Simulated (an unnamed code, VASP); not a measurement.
## AlNi3: VASP beside the unnamed code

INCAR

```
PREC = Accurate
ENCUT = 520
EDIFF = 1E-6
ISMEAR = 0
SIGMA = 0.15
LREAL = False
LASPH = True
NELM = 80
ALGO = Fast
ISIF = 2
LWAVE = False
LCHARG = False
GGA = PS
NBANDS = 24
```

KPOINTS

```
Automatic mesh
0
Gamma
  14 14 14
```

POSCAR

```
AlNi3
1.0
   -0.1956823198      2.6430360529      2.6430360529
    2.6430360529     -0.1956823198      2.6430360529
    2.6430360529      2.6430360529     -0.1956823198
Al Ni
1 3
Direct
    0.5000000000      0.5000000000      0.5000000000
    0.2500000000      0.2500000000      0.2500000000
    0.0000000000      0.0000000000      0.0000000000
    0.7500000000      0.7500000000      0.7500000000
```

Input for the unnamed code:

```yaml
crystal:
  lattice:
    - [-0.1956823198, 2.6430360529, 2.6430360529]
    - [2.6430360529, -0.1956823198, 2.6430360529]
    - [2.6430360529, 2.6430360529, -0.1956823198]
  atoms:
    - { symbol: Al, position: [0.5, 0.5, 0.5] }
    - { symbol: Ni, position: [0.25, 0.25, 0.25] }
    - { symbol: Ni, position: [0.0, 0.0, 0.0] }
    - { symbol: Ni, position: [0.75, 0.75, 0.75] }
basis:
  ecutwfc: 520.0
kpoints:
  mp_grid: { grid: [14, 14, 14] }
hamiltonian:
  xc: pbesol
  pseudopotentials: { kind: paw, paw: { folder: soft_1 } }
scf:
  occupations: { method: gaussian, width: 0.15 }
output:
  forces: true
  stress: true
  eigenvalues: true
```

Alike in both runs: task single point; functional PBEsol; k mesh 14 × 14 × 14; occupations gaussian, width 0.15 eV; no spin polarisation.

|  | VASP | unnamed code |
| --- | --- | --- |
| version | VASP 6.6.1 | unnamed code |
| potentials or method | VASP PAW PBE potentials, release 64 (Al, Ni) | scalar-relativistic, plane waves, PAW |
| plane-wave cutoff (eV) | 520 | 520 |
| valence electrons in the cell | 33 | 57 |

The unnamed code gave:

| Quantity | Value |
| --- | --- |
| gap on the k mesh at the Fermi level (eV) | none |
| pressure (GPa) | 19.1 |
| traceless stress, the component that is largest in VASP (GPa) | 16.71 |
| rms of the force components (eV/Å) | 0.100 |

Task: Which values does VASP return?

Result: gap on the k mesh at the Fermi level (eV): none; pressure (GPa): 19.1; traceless stress, the component that is largest in VASP (GPa): 16.60; rms of the force components (eV/Å): 0.089.

VASP's potentials were made for PBE, not for PBEsol, and the unnamed code warns of the same on its side. Atom by atom the forces differ by 0.010 eV/Å (rms over components). A gap of «none» marks a metal or a gap that the smearing closes. With one functional, cell and mesh, what is left measures potentials, basis and numerics. VASP's potentials hold 33 valence electrons a cell and the unnamed code's 57, so a difference there can come from the potentials and not from the codes.

Run times:

- unnamed code: 8.9 s of wall time on 4 threads of an AMD EPYC 7R43 (Zen 3), started by `dft run input.yaml --threads 4 --pin off --max-ram 8192MiB --backend cpu --events-out ev --progress --plain --runs-dir out`.

Each run was timed once on a shared host, so it is rough. A run may also have computed things that aren't shown. The unnamed code was a development build.
